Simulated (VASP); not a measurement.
# Au (Fm-3m) in VASP: single point with PBE

Aim: the single point of Au with PBE.

Everything below comes from runs of VASP 6.6.1. Logs are shortened: lines on timing, memory, paths and dates and some standing lists are left out, and cuts for length are marked.

**1. The cell of the first run**

Symmetry: Fm-3m, No. 225, cubic system. Conventional cell: a = 4.158 Å, b = 4.158 Å, c = 4.158 Å, α = 90.00°, β = 90.00°, γ = 90.00°. Au (site symmetry m-3m) has 12 Au at 2.94 Å within 3.9 Å.

**2. Single point, PBE**

File INCAR:

```
ALGO = Normal
EDIFF = 1E-6
ENCUT = 500
GGA = PE
GGA_COMPAT = False
ISIF = 2
ISMEAR = 0
LASPH = True
LCHARG = True
LELF = True
LREAL = False
LVHAR = True
LWAVE = False
NBANDS = 12
NELM = 120
PREC = Accurate
SIGMA = 0.1
```

File KPOINTS:

```
k-points
0
Gamma
  18 18 18
```

File POSCAR:

```
Au
1.0
    0.0000000000      2.0790675882      2.0790675882
    2.0790675882      0.0000000000      2.0790675882
    2.0790675882      2.0790675882      0.0000000000
Au
1
Direct
    0.0000000000      0.0000000000      0.0000000000
```

Potentials or basis: VASP PAW PBE potentials, release 64 (Au).

On the command line:

```bash
> cat potpaw_PBE.64/Au/POTCAR > POTCAR
> mpirun -np 1 vasp_std > vasp.out
```

OUTCAR:

```text
EDIFF = 1E-6
   ENCUT = 500
   GGA = PE
   ISIF = 2
   ISMEAR = 0
   LASPH = True
   LREAL = False
   NELM = 120
   PREC = Accurate

 ion  position               nearest neighbor table
   1  0.000  0.000  0.000-

  LATTYP: Found a face centered cubic cell.
 ALAT       =     4.1581351764

  Lattice vectors:

 A1 = (   0.0000000000,   2.0790675882,   2.0790675882)
 A2 = (   2.0790675882,   0.0000000000,   2.0790675882)
 A3 = (   2.0790675882,   2.0790675882,   0.0000000000)

Analysis of symmetry for initial positions (statically):
=====================================================================
 Subroutine PRICEL returns:
 Original cell was already a primitive cell.

 Routine SETGRP: Setting up the symmetry group for a
 face centered cubic supercell.

 Subroutine GETGRP returns: Found 48 space group operations
 (whereof 48 operations were pure point group operations)
 out of a pool of 48 trial point group operations.

The static configuration has the point symmetry O_h .

Analysis of symmetry for dynamics (positions and initial velocities):
=====================================================================
 Subroutine PRICEL returns:
 Original cell was already a primitive cell.

 Routine SETGRP: Setting up the symmetry group for a
 face centered cubic supercell.

 Subroutine GETGRP returns: Found 48 space group operations
 (whereof 48 operations were pure point group operations)
 out of a pool of 48 trial point group operations.

The dynamic configuration has the point symmetry O_h .

 Subroutine INISYM returns: Found 48 space group operations
 (whereof 48 operations are pure point group operations),
 and found     1 'primitive' translations

----------------------------------------------------------------------------------------

                                     Primitive cell

  volume of cell :      17.9736

  direct lattice vectors                    reciprocal lattice vectors
     0.000000000  2.079067588  2.079067588    -0.240492422  0.240492422  0.240492422
     2.079067588  0.000000000  2.079067588     0.240492422 -0.240492422  0.240492422
     2.079067588  2.079067588  0.000000000     0.240492422  0.240492422 -0.240492422

  length of vectors
     2.940245580  2.940245580  2.940245580     0.416545094  0.416545094  0.416545094

  position of ions in fractional coordinates (direct lattice)
     0.000000000  0.000000000  0.000000000

  ion indices of the primitive-cell ions
   primitive index   ion index
                 1           1

----------------------------------------------------------------------------------------

 KPOINTS: k-points

Automatic generation of k-mesh.
 Grid dimensions read from file:
 generate k-points for:   18   18   18

 Generating k-lattice:

  Cartesian coordinates                     Fractional coordinates (reciprocal lattice)
    -0.013360690  0.013360690  0.013360690     0.055555556  0.000000000  0.000000000
     0.013360690 -0.013360690  0.013360690     0.000000000  0.055555556  0.000000000
     0.013360690  0.013360690 -0.013360690     0.000000000  0.000000000  0.055555556

  Length of vectors
     0.023141394  0.023141394  0.023141394

  Shift w.r.t. Gamma in fractional coordinates (k-lattice)
     0.000000000  0.000000000  0.000000000

 Subroutine IBZKPT returns following result:
 ===========================================

 Found    195 irreducible k-points:

 Following reciprocal coordinates:
            Coordinates               Weight
  0.000000  0.000000  0.000000      1.000000
  0.055556  0.000000  0.000000      8.000000
  0.111111  0.000000  0.000000      8.000000
  0.166667  0.000000  0.000000      8.000000
  0.222222  0.000000  0.000000      8.000000
  0.277778  0.000000  0.000000      8.000000
[... 16 lines left out ...]
 -0.277778  0.055556  0.000000     24.000000
 -0.222222  0.055556  0.000000     24.000000
 [... further k-points ...]
   k-points           NKPTS =    195   k-points in BZ     NKDIM =    195   number of bands    NBANDS=     12
   number of dos      NEDOS =    301   number of ions     NIONS =      1
   total plane-waves  NPLWV =  13824
   dimension x,y,z NGX =    24 NGY =   24 NGZ =   24
   dimension x,y,z NGXF=    48 NGYF=   48 NGZF=   48
   ions per type =               1
   NGX,Y,Z   is equivalent  to a cutoff of  13.57, 13.57, 13.57 a.u.
   NGXF,Y,Z  is equivalent  to a cutoff of  27.14, 27.14, 27.14 a.u.
 SYSTEM =  unknown system
   PREC   = accura    normal or accurate (medium, high low for compatibility)
   ISTART =      0    job   : 0-new  1-cont  2-samecut
   ICHARG =      2    charge: 1-file 2-atom 10-const
   ISPIN  =      1    spin polarized calculation?
   LNONCOLLINEAR =      F non collinear calculations
   LSORBIT =      F    spin-orbit coupling
   LASPH  =      T    aspherical Exc in radial PAW
   ENCUT  =  500.0 eV  36.75 Ry    6.06 a.u.   5.36  5.36  5.36*2*pi/ulx,y,z
   NELM   =    120;   NELMIN=  2; NELMDL= -5     # of ELM steps
   EDIFF  = 0.1E-05   stopping-criterion for ELM
   LREAL  =      F    real-space projection
   EDIFFG = 0.1E-04   stopping-criterion for IOM
   NSW    =      0    number of steps for IOM
   IBRION =     -1    ionic relax: 0-MD 1-quasi-New 2-CG
   NFREE  =      0    steps in history (QN), initial steepest desc. (CG)
   ISIF   =      2    stress and relaxation
   ISYM   =      2    0-nonsym 1-usesym 2-fastsym
   POTIM  = 0.5000    time-step for ionic-motion
   TEBEG  =    0.0;   TEEND  =   0.0 temperature during run
   PSTRESS=    0.0 pullay stress
   NELECT =      11.0000    total number of electrons
   NUPDOWN=      -1.0000    fix difference up-down
   EMIN   =  10.00;   EMAX   =-10.00  energy-range for DOS
   EFERMI =   0.00;   METHOD = LEGACY
   ISMEAR =     0;   SIGMA  =   0.10  broadening in eV -4-tet -1-fermi 0-gaus
   EFERMI_NEDOS =   21; number of points for ismear=-14 and -15
   IALGO  =     38    algorithm
   IMIX   =      4    mixing-type and parameters
     AMIX     =   0.40;   BMIX     =  1.00
     AMIX_MAG =   1.60;   BMIX_MAG =  1.00
  volume/ion in A,a.u.               =      17.97       121.29
  Fermi-wavevector in a.u.,A,eV,Ry     =   1.389933  2.626592 26.285273  1.931913
  Thomas-Fermi vector in A             =   2.513916
   LORBIT       =      0    0 simple, 1 ext, 2 COOP (PROOUT), +10 PAW based schemes
   GGA     = PE    functional components
   LHFCALC =     F    Hartree Fock is set to
   AEXX    =    0.0000 exact exchange contribution
   IVDW    =     0    specifies the selected vdW correction
   LEPSILON=     F    determine dielectric tensor
   LRPA    =     F    only Hartree local field effects (RPA)
 non-spin polarized calculation
 Gauss-broadening in eV      SIGMA  =   0.10
  energy-cutoff  :      500.00
  volume of cell :       17.97
 maximum number of plane-waves:       471
 NGX is ok and might be reduce to    24

 number of electron      11.0000001 magnetization

 Free energy of the ion-electron system (eV)
  ---------------------------------------------------
  ext. energy  EPLUGINS =         0.00000000
  ---------------------------------------------------
  free energy    TOTEN  =        -3.22239214 eV

  energy without entropy =       -3.22112581  energy(sigma->0) =       -3.22175898

 E-fermi :   8.5635     XC(G=0): -12.3997

 val. band max:        8.5481966314   @ k =   0.5000   0.2778   0.1111
 cond. band min:       8.5925292879   @ k =   0.5000   0.1667   0.0556
 fundamental gap:      0.0443326565
 Fermi energy:         8.5635283028

 k-point     1 :       0.0000    0.0000    0.0000
  band No.  band energies     occupation
      1      -0.6939      2.00000
      2       4.1955      2.00000
      3       4.1955      2.00000
      4       4.1955      2.00000
      5       5.5736      2.00000
      6       5.5736      2.00000
      7      23.1931      0.00000
      8      26.8859      0.00000
      9      26.8859      0.00000
     10      26.8859      0.00000
     11      31.6244      0.00000
     12      35.7037      0.00000

 k-point     2 :       0.0556    0.0000    0.0000
  band No.  band energies     occupation
      1      -0.5911      2.00000
      2       4.1636      2.00000
      3       4.2299      2.00000
      4       4.2299      2.00000
      5       5.5584      2.00000
      6       5.5584      2.00000
      7      23.3051      0.00000
      8      26.1686      0.00000
      9      26.9975      0.00000
     10      26.9975      0.00000
     11      32.1856      0.00000
     12      34.4643      0.00000

 k-point     3 :       0.1111    0.0000    0.0000
  band No.  band energies     occupation
      1      -0.2903      2.00000
      2       4.0833      2.00000
      3       4.3198      2.00000
      4       4.3198      2.00000
      5       5.5278      2.00000
      6       5.5278      2.00000
      7      23.5166      0.00000
      8      24.7171      0.00000
      9      27.3083      0.00000
     10      27.3083      0.00000
     11      31.7507      0.00000
     12      33.8558      0.00000
[... 286 lines left out ...]
 k-point    23 :      -0.2778    0.0556    0.0000
  band No.  band energies     occupation
      1       1.5067      2.00000
      2       4.2537      2.00000
      3       4.4433      2.00000
      4       4.4467      2.00000
      5       5.7523      2.00000
      6       6.2381      2.00000
      7      17.6704      0.00000
      8      23.7468      0.00000
      9      26.0231      0.00000
     10      28.5013      0.00000
     11      29.8146      0.00000
     12      31.1866      0.00000

 k-point    24 :      -0.2222    0.0556    0.0000
  band No.  band energies     occupation
      1       1.0268      2.00000
      2       3.9663      2.00000
      3       4.4782      2.00000
      4       4.5104      2.00000
      5       5.4944      2.00000
      6       5.9324      2.00000
      7      19.8447      0.00000
      8      24.1028      0.00000
      9      26.6291      0.00000
     10      29.0666      0.00000
     11      29.3838      0.00000
     12      30.9383      0.00000

 [... further k-points ...]

------------------------ aborting loop because EDIFF is reached ----------------------------------------

  FORCE on cell =-STRESS in cart. coord.  units (eV):
  Direction    XX          YY          ZZ          XY          YZ          ZX
  --------------------------------------------------------------------------------------
  -------------------------------------------------------------------------------------
  Total       -0.0284177     -0.0284177     -0.0284177      0.0000000      0.0000000     -0.0000000
  in kB       -2.5331692     -2.5331692     -2.5331692      0.0000000      0.0000000     -0.0000000
  external PRESSURE =      -2.5331692 kB  Pullay stress =       0.0000000 kB

 VOLUME and BASIS-vectors are now :
 -----------------------------------------------------------------------------
  energy-cutoff  :      500.00
  volume of cell :       17.97
      direct lattice vectors                 reciprocal lattice vectors
     0.000000000  2.079067588  2.079067588    -0.240492422  0.240492422  0.240492422
     2.079067588  0.000000000  2.079067588     0.240492422 -0.240492422  0.240492422
     2.079067588  2.079067588  0.000000000     0.240492422  0.240492422 -0.240492422

 POSITION                                       TOTAL-FORCE (eV/Angst)
 -----------------------------------------------------------------------------------
      0.00000      0.00000      0.00000        -0.000000     -0.000000      0.000000
 -----------------------------------------------------------------------------------
    total drift:                               -0.000000      0.000000     -0.000000

  FREE ENERGIE OF THE ION-ELECTRON SYSTEM (eV)
  ---------------------------------------------------
  free  energy   TOTEN  =        -3.2223921435 eV

  energy  without entropy=       -3.2211258095  energy(sigma->0) =       -3.22175898
```

Run time: 23 s. Hardware: 1 thread of Intel Xeon 8481C, shared host; peak memory 0.17 GiB.

What came out:

| Quantity | Value |
| --- | --- |
| Free energy | -3.2224 eV |
| Pressure | -0.3 GPa |
| Band gap on the k mesh | zero (an odd number of electrons rules out a gap without spin polarisation) |

Caveat: spin-orbit coupling is left out, which moves the levels of the heavy elements.

The gap in the log of VASP goes by the Fermi energy; the results here count the filled bands.